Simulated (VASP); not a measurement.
# Bi2Te2O (P4/nmm) in VASP: notebook

Runs on Bi2Te2O. Level: PBE. Tasks: relaxation of cell and atoms, single point.

Everything below comes from runs of VASP 6.6.1. Logs are shortened: lines on timing, memory, paths and dates and some standing lists are left out, and cuts for length are marked.

## (1) The cell of the first run

It takes space group P4/nmm (No. 129, tetragonal). The conventional cell has a = 4.200 Å, b = 4.200 Å, c = 15.100 Å, α = 90.00°, β = 90.00°, γ = 90.00°. Bi (site symmetry 4mm) has 6 Te at 2.87 to 3.77 Å within 3.8 Å. Bi (site symmetry 4mm) has 4 O at 2.46 Å and 4 Te at 3.27 Å within 3.3 Å. Within 4.0 Å of Te (site symmetry 4mm) lie 6 Bi at 2.87 to 3.93 Å and 4 O at 3.38 Å. Within 3.9 Å of Te (site symmetry 4mm) lie 5 Bi at 2.99 to 3.78 Å. O (site symmetry -4m2) has 4 Bi at 2.46 Å and 4 O at 2.97 Å within 3.2 Å.

## (2) Relaxation of cell and atoms, PBE

Contents of INCAR:

```
SYSTEM = Bi2Te2O
  ALGO = Normal
  EDIFF = 1E-6
  EDIFFG = -0.08
  ENCUT = 600
  GGA = PE
  IBRION = 2
  ISIF = 3
  ISMEAR = 0
  LASPH = .TRUE.
  LCHARG = .FALSE.
  LREAL = .FALSE.
  LWAVE = .FALSE.
  NELM = 80
  NSW = 36
  PREC = Accurate
  SIGMA = 0.15
```

Contents of KPOINTS:

```
k-points
0
G
  3 3 1
  0 0 0
```

Contents of POSCAR:

```
Bi2Te2O
1.0
    4.2000000000      0.0000000000      0.0000000000
    0.0000000000      4.2000000000      0.0000000000
    0.0000000000      0.0000000000     15.1000000000
Bi Te O
4 4 2
Direct
    0.0000000000      0.5000000000      0.6350000000
    0.5000000000      0.0000000000      0.9150000000
    0.0000000000      0.5000000000      0.0850000000
    0.5000000000      0.0000000000      0.3650000000
    0.0000000000      0.5000000000      0.8250000000
    0.5000000000      0.0000000000      0.6150000000
    0.5000000000      0.0000000000      0.1750000000
    0.0000000000      0.5000000000      0.3850000000
    0.5000000000      0.5000000000      0.0000000000
    0.0000000000      0.0000000000      0.0000000000
```

Potentials or basis: VASP PAW PBE potentials, release 64 (Bi_d, Te, O).

On the command line:

```sh
$ cat potpaw_PBE.64/Bi_d/POTCAR potpaw_PBE.64/Te/POTCAR potpaw_PBE.64/O/POTCAR > POTCAR
$ mpirun -np 1 vasp_std > vasp.out
```

OUTCAR:

```text
SYSTEM = Bi2Te2O
   EDIFF = 1E-6
   EDIFFG = -0.08
   ENCUT = 600
   GGA = PE
   IBRION = 2
   ISIF = 3
   ISMEAR = 0
   LASPH = .TRUE.
   LREAL = .FALSE.
   NELM = 80
   NSW = 36
   PREC = Accurate

 ion  position               nearest neighbor table
   1  0.000  0.500  0.635-   5 2.87   6 2.99   6 2.99   6 2.99   6 2.99   8 3.77
   2  0.500  0.000  0.915-   9 2.46  10 2.46   9 2.46  10 2.46   5 3.27   5 3.27   5 3.27   5 3.27

   3  0.000  0.500  0.085-   9 2.46  10 2.46  10 2.46   9 2.46   7 3.27   7 3.27   7 3.27   7 3.27

   4  0.500  0.000  0.365-   7 2.87   8 2.99   8 2.99   8 2.99   8 2.99   6 3.77
   5  0.000  0.500  0.825-   1 2.87   2 3.27   2 3.27   2 3.27   2 3.27
   6  0.500  0.000  0.615-   1 2.99   1 2.99   1 2.99   1 2.99   4 3.77
   7  0.500  0.000  0.175-   4 2.87   3 3.27   3 3.27   3 3.27   3 3.27
   8  0.000  0.500  0.385-   4 2.99   4 2.99   4 2.99   4 2.99   1 3.77
   9  0.500  0.500  0.000-   2 2.46   3 2.46   2 2.46   3 2.46
  10  0.000  0.000  0.000-   2 2.46   3 2.46   3 2.46   2 2.46

  LATTYP: Found a simple tetragonal cell.
 ALAT       =     4.2000000000
 C/A-ratio  =     3.5952380952

  Lattice vectors:

 A1 = (   4.2000000000,   0.0000000000,   0.0000000000)
 A2 = (   0.0000000000,   4.2000000000,   0.0000000000)
 A3 = (   0.0000000000,   0.0000000000,  15.1000000000)

Analysis of symmetry for initial positions (statically):
=====================================================================
 Subroutine PRICEL returns:
 Original cell was already a primitive cell.

 Routine SETGRP: Setting up the symmetry group for a
 simple tetragonal supercell.

 Subroutine GETGRP returns: Found 16 space group operations
 (whereof  8 operations were pure point group operations)
 out of a pool of 16 trial point group operations.

The static configuration has the point symmetry D_2d.
 The point group associated with its full space group is D_4h.

Analysis of symmetry for dynamics (positions and initial velocities):
=====================================================================
 Subroutine PRICEL returns:
 Original cell was already a primitive cell.

 Routine SETGRP: Setting up the symmetry group for a
 simple tetragonal supercell.

 Subroutine GETGRP returns: Found 16 space group operations
 (whereof  8 operations were pure point group operations)
 out of a pool of 16 trial point group operations.

The dynamic configuration has the point symmetry D_2d.
 The point group associated with its full space group is D_4h.

 Subroutine INISYM returns: Found 16 space group operations
 (whereof  8 operations are pure point group operations),
 and found     1 'primitive' translations

----------------------------------------------------------------------------------------

                                     Primitive cell

  volume of cell :     266.3640

  direct lattice vectors                    reciprocal lattice vectors
     4.200000000  0.000000000  0.000000000     0.238095238  0.000000000  0.000000000
     0.000000000  4.200000000  0.000000000     0.000000000  0.238095238  0.000000000
     0.000000000  0.000000000 15.100000000     0.000000000  0.000000000  0.066225166

  length of vectors
     4.200000000  4.200000000 15.100000000     0.238095238  0.238095238  0.066225166

  position of ions in fractional coordinates (direct lattice)
     0.000000000  0.500000000  0.635000000
     0.500000000  0.000000000  0.915000000
     0.000000000  0.500000000  0.085000000
     0.500000000  0.000000000  0.365000000
     0.000000000  0.500000000  0.825000000
     0.500000000  0.000000000  0.615000000
     0.500000000  0.000000000  0.175000000
     0.000000000  0.500000000  0.385000000
     0.500000000  0.500000000  0.000000000
     0.000000000  0.000000000  0.000000000

  ion indices of the primitive-cell ions
   primitive index   ion index
                 1           1
                 2           2
                 3           3
                 4           4
                 5           5
                 6           6
                 7           7
                 8           8
                 9           9
                10          10

----------------------------------------------------------------------------------------

 KPOINTS: k-points

Automatic generation of k-mesh.
 Grid dimensions read from file:
 generate k-points for:    3    3    1

 Generating k-lattice:

  Cartesian coordinates                     Fractional coordinates (reciprocal lattice)
     0.079365079  0.000000000  0.000000000     0.333333333  0.000000000  0.000000000
     0.000000000  0.079365079  0.000000000     0.000000000  0.333333333  0.000000000
     0.000000000  0.000000000  0.066225166     0.000000000  0.000000000  1.000000000

  Length of vectors
     0.079365079  0.079365079  0.066225166

  Shift w.r.t. Gamma in fractional coordinates (k-lattice)
     0.000000000  0.000000000  0.000000000

 Subroutine IBZKPT returns following result:
 ===========================================

 Found      3 irreducible k-points:

 Following reciprocal coordinates:
            Coordinates               Weight
  0.000000  0.000000  0.000000      1.000000
  0.333333  0.000000  0.000000      4.000000
  0.333333  0.333333  0.000000      4.000000
   k-points           NKPTS =      3   k-points in BZ     NKDIM =      3   number of bands    NBANDS=     57
   number of dos      NEDOS =    301   number of ions     NIONS =     10
   total plane-waves  NPLWV = 163296
   dimension x,y,z NGX =    36 NGY =   36 NGZ =  126
   dimension x,y,z NGXF=    72 NGYF=   72 NGZF=  252
   ions per type =               4   4   2
   NGX,Y,Z   is equivalent  to a cutoff of  14.25, 14.25, 13.87 a.u.
   NGXF,Y,Z  is equivalent  to a cutoff of  28.50, 28.50, 27.74 a.u.
 SYSTEM =  Bi2Te2O
   PREC   = accura    normal or accurate (medium, high low for compatibility)
   ISTART =      0    job   : 0-new  1-cont  2-samecut
   ICHARG =      2    charge: 1-file 2-atom 10-const
   ISPIN  =      1    spin polarized calculation?
   LNONCOLLINEAR =      F non collinear calculations
   LSORBIT =      F    spin-orbit coupling
   LASPH  =      T    aspherical Exc in radial PAW
   ENCUT  =  600.0 eV  44.10 Ry    6.64 a.u.   8.39  8.39 30.16*2*pi/ulx,y,z
   NELM   =     80;   NELMIN=  2; NELMDL= -5     # of ELM steps
   EDIFF  = 0.1E-05   stopping-criterion for ELM
   LREAL  =      F    real-space projection
   EDIFFG = -.8E-01   stopping-criterion for IOM
   NSW    =     36    number of steps for IOM
   IBRION =      2    ionic relax: 0-MD 1-quasi-New 2-CG
   NFREE  =      1    steps in history (QN), initial steepest desc. (CG)
   ISIF   =      3    stress and relaxation
   ISYM   =      2    0-nonsym 1-usesym 2-fastsym
   POTIM  = 0.5000    time-step for ionic-motion
   TEBEG  =    0.0;   TEEND  =   0.0 temperature during run
   PSTRESS=    0.0 pullay stress
   NELECT =      96.0000    total number of electrons
   NUPDOWN=      -1.0000    fix difference up-down
   EMIN   =  10.00;   EMAX   =-10.00  energy-range for DOS
   EFERMI =   0.00;   METHOD = LEGACY
   ISMEAR =     0;   SIGMA  =   0.15  broadening in eV -4-tet -1-fermi 0-gaus
   EFERMI_NEDOS =   21; number of points for ismear=-14 and -15
   IALGO  =     38    algorithm
   IMIX   =      4    mixing-type and parameters
     AMIX     =   0.40;   BMIX     =  1.00
     AMIX_MAG =   1.60;   BMIX_MAG =  1.00
  volume/ion in A,a.u.               =      26.64       179.75
  Fermi-wavevector in a.u.,A,eV,Ry     =   1.165038  2.201602 18.467370  1.357313
  Thomas-Fermi vector in A             =   2.301569
   LORBIT       =      0    0 simple, 1 ext, 2 COOP (PROOUT), +10 PAW based schemes
   GGA     = PE    functional components
   LHFCALC =     F    Hartree Fock is set to
   AEXX    =    0.0000 exact exchange contribution
   IVDW    =     0    specifies the selected vdW correction
   LEPSILON=     F    determine dielectric tensor
   LRPA    =     F    only Hartree local field effects (RPA)
 conjugate gradient relaxation of ions
 non-spin polarized calculation
 Gauss-broadening in eV      SIGMA  =   0.15
  energy-cutoff  :      600.00
  volume of cell :      266.36
 maximum number of plane-waves:      8945
 NGX is ok and might be reduce to    36

--------------------------------------- Ionic step        1  -------------------------------------------

 number of electron      96.0000002 magnetization

 Free energy of the ion-electron system (eV)
  ---------------------------------------------------
  ext. energy  EPLUGINS =         0.00000000
  ---------------------------------------------------
  free energy    TOTEN  =       -42.26369091 eV

  energy without entropy =      -42.26362581  energy(sigma->0) =      -42.26365836

------------------------ aborting loop because EDIFF is reached ----------------------------------------

  FORCE on cell =-STRESS in cart. coord.  units (eV):
  Direction    XX          YY          ZZ          XY          YZ          ZX
  --------------------------------------------------------------------------------------
  -------------------------------------------------------------------------------------
  Total        8.2265630      8.2265630      3.0101331      0.0000000      0.0000000     -0.0000000
  in kB       49.4827109     49.4827109     18.1059267      0.0000000      0.0000000     -0.0000000
  external PRESSURE =      39.0237828 kB  Pullay stress =       0.0000000 kB
[... 113 lines left out ...]
  FREE ENERGIE OF THE ION-ELECTRON SYSTEM (eV)
  ---------------------------------------------------
  free  energy   TOTEN  =       -42.5338059164 eV

  energy  without entropy=      -42.5326263553  energy(sigma->0) =      -42.53321614

[... ionic steps 4 to 11 ...]

--------------------------------------- Ionic step       12  -------------------------------------------

 number of electron      96.0000016 magnetization

------------------------ aborting loop because EDIFF is reached ----------------------------------------
[... 83 lines left out ...]
--------------------------------------- Ionic step       14  -------------------------------------------

 number of electron      96.0000019 magnetization

 Free energy of the ion-electron system (eV)
  ---------------------------------------------------
  ext. energy  EPLUGINS =         0.00000000
  ---------------------------------------------------
  free energy    TOTEN  =       -42.72552160 eV

  energy without entropy =      -42.71927356  energy(sigma->0) =      -42.72239758

 E-fermi :   5.7930     XC(G=0):  -9.4047

 val. band max:        5.5616766540   @ k =   0.3333   0.0000   0.0000
 cond. band min:       5.9592253281   @ k =   0.0000   0.0000   0.0000
 fundamental gap:      0.3975486741
 Fermi energy:         5.7929575291

 k-point     1 :       0.0000    0.0000    0.0000
  band No.  band energies     occupation
      1     -17.5333      2.00000
      2     -17.5158      2.00000
      3     -17.4973      2.00000
      4     -17.4940      2.00000
      5     -17.4940      2.00000
      6     -17.4541      2.00000
[... 49 lines left out ...]
     56       9.3925      0.00000
     57       9.5710      0.00000

 k-point     2 :       0.3333    0.0000    0.0000
  band No.  band energies     occupation
      1     -17.5389      2.00000
      2     -17.5070      2.00000
      3     -17.5052      2.00000
      4     -17.4883      2.00000
      5     -17.4856      2.00000
      6     -17.4716      2.00000
[... 49 lines left out ...]
     56       8.8239      0.00000
     57       8.8839      0.00000

 k-point     3 :       0.3333    0.3333    0.0000
  band No.  band energies     occupation
      1     -17.5558      2.00000
      2     -17.5393      2.00000
      3     -17.4993      2.00000
      4     -17.4927      2.00000
      5     -17.4647      2.00000
      6     -17.4508      2.00000
[... 86 lines left out ...]
  FREE ENERGIE OF THE ION-ELECTRON SYSTEM (eV)
  ---------------------------------------------------
  free  energy   TOTEN  =       -42.7255216017 eV

  energy  without entropy=      -42.7192735625  energy(sigma->0) =      -42.72239758

 reached required accuracy - stopping structural energy minimisation
```

Run time: 11 min. Hardware: 1 thread of Intel Xeon Platinum 8488C (Sapphire Rapids), shared host; peak memory 0.45 GiB.

What came out:

```
Free energy                           : -42.7255 eV
Relaxed volume                        : 28.90 Å³/atom
Relaxed cell                          : a = 4.275 Å, b = 4.275 Å, c = 15.813 Å, α = 90.00°, β = 90.00°, γ = 90.00°
Space group after relaxing (to 0.1 Å) : P4/nmm (No. 129)
Energy gained by relaxing             : 46.2 meV/atom
Ionic steps                           : 14
Pressure after relaxing               : -0.1 GPa
Largest force after relaxing          : 0.067 eV/Å
Band gap on the k mesh                : 0.40 eV (least direct gap 0.62 eV)
```

Forces on the atoms (eV/Å):
```
Bi   0.000  0.000  0.020
Bi   0.000  0.000  0.067
Bi   0.000  0.000 -0.067
Bi   0.000  0.000 -0.020
Te   0.000  0.000 -0.030
Te   0.000  0.000 -0.018
Te   0.000  0.000  0.030
Te   0.000  0.000  0.018
O    0.000  0.000  0.000
O    0.000  0.000  0.000
```

Stress tensor (GPa, compression positive):
```
 0.01  0.00  0.00
 0.00  0.01  0.00
 0.00  0.00 -0.21
```

Step by step:
```tsv
step	energy change (eV)	largest force (eV/Å)	pressure (GPa)	volume (Å³)
1	0.0000	0.9963	3.90	266.36
2	-0.2235	0.9241	-2.05	292.11
3	-0.2701	0.9323	-0.51	283.99
4	-0.3528	0.4901	-0.11	283.97
5	-0.3933	0.2354	0.46	283.95
6	-0.4175	0.2154	-0.12	287.83
7	-0.4190	0.2751	-0.30	289.15
8	-0.4381	0.1969	-0.05	288.95
9	-0.4480	0.1835	0.26	288.69
10	-0.4536	0.1464	-0.41	291.61
11	-0.4549	0.1116	-0.21	290.71
12	-0.4593	0.1020	-0.05	289.51
13	-0.4604	0.0937	0.09	288.51
14	-0.4618	0.0673	-0.06	288.99
```

Final structure:
```yaml
crystal:
  lattice:
    - [4.27496, 0.00000, 0.00000]
    - [0.00000, 4.27496, 0.00000]
    - [0.00000, 0.00000, 15.81336]
  atoms:
    - { symbol: Bi, position: [0.00000, 0.50000, 0.64084] }
    - { symbol: Bi, position: [0.50000, 0.00000, 0.92471] }
    - { symbol: Bi, position: [0.00000, 0.50000, 0.07529] }
    - { symbol: Bi, position: [0.50000, 0.00000, 0.35916] }
    - { symbol: Te, position: [0.00000, 0.50000, 0.82341] }
    - { symbol: Te, position: [0.50000, 0.00000, 0.60314] }
    - { symbol: Te, position: [0.50000, 0.00000, 0.17659] }
    - { symbol: Te, position: [0.00000, 0.50000, 0.39686] }
    - { symbol: O, position: [0.50000, 0.50000, 0.00000] }
    - { symbol: O, position: [0.00000, 0.00000, 0.00000] }
```

Caveat: the k points lie up to 0.49 Å⁻¹ apart in the final cell; spin-orbit coupling is left out, which moves the levels of the heavy elements; this functional lacks dispersion, which binds layers or chains, so the pressure and a relaxed spacing across them are unreliable; the relaxation stopped at a loose force limit of 0.08 eV/Å, so its end isn't a converged minimum.

## (3) Single point, PBE

This run uses another cell than the first one, of 29.28 Å³/atom.

Contents of INCAR:

```
SYSTEM = Bi2Te2O
PREC = Accurate ; ENCUT = 520
EDIFF = 1E-6 ; ISMEAR = 0
SIGMA = 0.02 ; LREAL = .False.
LASPH = .True. ; NELM = 60
ALGO = Normal ; ISIF = 2
LWAVE = .False. ; LCHARG = .True.
GGA = PE ; LELF = .True.
LVHAR = .True. ; NBANDS = 59
```

Contents of KPOINTS:

```
Automatic mesh
0
Gamma
  8 8 4
  0 0 0
```

Contents of POSCAR:

```
Bi2Te2O
1.0
    4.2222286657      0.0000000000      0.0000000000
    0.0000000000      4.2222286657      0.0000000000
    0.0000000000      0.0000000000     16.4248238078
Bi Te O
4 4 2
Direct
    0.0000000000      0.5000000000      0.6479761562
    0.5000000000      0.0000000000      0.9276165941
    0.0000000000      0.5000000000      0.0723834059
    0.5000000000      0.0000000000      0.3520238438
    0.0000000000      0.5000000000      0.8242175812
    0.5000000000      0.0000000000      0.5928015668
    0.5000000000      0.0000000000      0.1757824188
    0.0000000000      0.5000000000      0.4071984332
    0.5000000000      0.5000000000      0.0000000000
    0.0000000000      0.0000000000      0.0000000000
```

Potentials or basis: VASP PAW PBE potentials, release 64 (Bi_d, Te, O).

On the command line:

```sh
$ cat potpaw_PBE.64/Bi_d/POTCAR potpaw_PBE.64/Te/POTCAR potpaw_PBE.64/O/POTCAR > POTCAR
$ mpirun -np 1 vasp_std > vasp.out
```

Run time: 19 min. Hardware: 1 thread of Intel Xeon (Emerald Rapids), shared host; peak memory 0.77 GiB.

The run converged. Its results:

```yaml
Free_energy: -42.8311 eV
Pressure: 0.0 GPa
Largest_force: 0.025 eV/Å
Band_gap_on_the_k_mesh: 0.49 eV (least direct gap 0.75 eV)
```

Forces in eV/Å, atoms in the order of the input:
```
Bi   0.000  0.000 -0.007
Bi   0.000  0.000 -0.025
Bi   0.000  0.000  0.025
Bi   0.000  0.000  0.007
Te   0.000  0.000  0.005
Te   0.000  0.000  0.004
Te   0.000  0.000 -0.005
Te   0.000  0.000 -0.004
O    0.000  0.000  0.000
O    0.000  0.000  0.000
```

Levels at points of the mesh, in eV from the valence-band top:
```
           k point  band 45  band 46  band 47  band 48  band 49  band 50  band 51  band 52
(0.00, 0.00, 0.00)    -0.67    -0.36    -0.26    -0.26     0.49     1.20     2.45     3.23
(0.50, 0.00, 0.00)    -0.29    -0.29    -0.24    -0.24     0.92     0.92     1.26     1.26
(0.50, 0.50, 0.00)    -1.47    -1.47    -0.94    -0.94     1.48     1.48     2.49     2.49
(0.00, 0.00, 0.50)    -0.69    -0.29    -0.23    -0.23     0.51     1.43     2.18     3.07
(0.50, 0.00, 0.50)    -0.24    -0.24    -0.24    -0.24     0.92     0.92     1.26     1.26
(0.50, 0.50, 0.50)    -1.51    -1.51    -0.90    -0.90     1.93     1.93     1.99     1.99
```

Caveat: spin-orbit coupling is left out, which moves the levels of the heavy elements; this functional lacks dispersion, which binds layers or chains, so the pressure and a relaxed spacing across them are unreliable. A k mesh can miss the band edges.
